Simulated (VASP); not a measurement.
Write the native input for VASP 6.6.1 that does the following.

| Quantity | Value |
| --- | --- |
| Task | single point |
| Functional | SVWN5 |
| Potentials or basis | VASP PAW PBE potentials, release 64 (V_sv, O) |
| Cutoff | 600 eV |
| k mesh | 6 × 6 × 9 |
| Occupations | fermi-dirac, width 0.05 eV |
| Spin | collinear spin, ferromagnetic start |
| Starting moments | [2.0, 2.0, 0.0, 0.0, 0.0, 0.0] μB |
| Dipole correction | no |
| Further INCAR settings | ALGO = Normal; EDIFF = 1e-06; NBANDS = 38 |

The structure of VO2 lies in POSCAR:

```
VO2
1.0
    4.4151925128      0.0000000000      0.0000000000
    0.0000000000      4.4151925128      0.0000000000
    0.0000000000      0.0000000000      2.9823009287
V O
2 4
Direct
    0.5000000000      0.5000000000      0.5000000000
    0.0000000000      0.0000000000      0.0000000000
    0.2003580000      0.7996420000      0.5000000000
    0.7996420000      0.2003580000      0.5000000000
    0.7003580000      0.7003580000      0.0000000000
    0.2996420000      0.2996420000      0.0000000000
```

These files were run (other wordings do the same):

INCAR

```
ALGO = Normal
EDIFF = 1E-6
ENCUT = 600
GGA = VW
GGA_COMPAT = F
ISIF = 2
ISMEAR = -1
ISPIN = 2
LASPH = T
LCHARG = F
LMAXMIX = 4
LORBIT = 11
LREAL = F
LWAVE = F
MAGMOM = 2 2 0 0 0 0
NBANDS = 38
NELM = 200
PREC = Accurate
SIGMA = 0.05
```

KPOINTS

```
k-points
0
Gamma
  6 6 9
```

Potentials or basis: VASP PAW PBE potentials, release 64 (V_sv, O).

Command:

```bash
$ cat potpaw_PBE.64/V_sv/POTCAR potpaw_PBE.64/O/POTCAR > POTCAR
$ mpirun -np 1 vasp_std > vasp.out
```

It gave:

- Pressure: -9.4 GPa
- Largest force: 0.300 eV/Å
- Band gap on the k mesh: zero (filled and empty bands overlap)
- Net moment: 2.00 μB per cell
- Site moments: V +1.00; O -0.03 μB
- Valence electrons inside the program's atomic spheres: V 11.58; O 5.02

Caveat: the stress differs along the axes, from -24 to -2 GPa; the PAW data sets were made with another functional, which shifts forces and pressure a little; semilocal functionals often make such compounds metallic where correlation or magnetic order opens a gap, which also shifts bond lengths.

Wall time 120 s on 1 thread of Intel(R) Xeon(R) 6975P-C (Granite Rapids), with other jobs on the host, peak memory 0.28 GiB.
